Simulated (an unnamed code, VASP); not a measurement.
# BP: VASP beside the unnamed code

```
B P
1.0
    -0.07033    2.28872    2.28872
     2.28872   -0.07033    2.28872
     2.28872    2.28872   -0.07033
B P
1 1
Direct
  0.99903 0.99903 0.99903
  0.25097 0.25097 0.25097
```

Change from the starting cell: epitaxial_111 strain +4.0%.

Alike in both runs: task single point; functional HSE06; k mesh 6 × 6 × 6; no spin polarisation.

|  | VASP | unnamed code |
| --- | --- | --- |
| version | VASP 6.6.1 | unnamed code |
| potentials or method | VASP PAW PBE potentials, release 64 (B, P) | plane waves, PAW |
| plane-wave cutoff (eV) | 520 | 420 |
| occupations | gaussian, width 0.01 eV | fixed |
| valence electrons in the cell | 8 | 8 |

```tsv
	VASP	unnamed code	unnamed code less VASP
gap on the k mesh at the Fermi level (eV)	1.85	1.85	+0.006
pressure (GPa)	-12.2	-11.7	+0.45
traceless stress, the component that is largest in VASP (GPa)	5.21	5.21	+0.001
rms of the force components (eV/Å)	0.008	0.012	+0.0035
```

Atom by atom the forces differ by 0.003 eV/Å (rms over components). The unnamed code's warnings: stress exchange threshold loose, stress scf threshold loose.

Time and hardware:

- unnamed code: 21 s of wall time on 1 NVIDIA H100 GPU, with 2 threads of an AMD EPYC 7R13 (Zen 3).

Each time is that of a single run on a host shared with other jobs, which can slow it. A run may also have computed things that aren't shown. The unnamed code was a development build. These times show the scale of the cost.
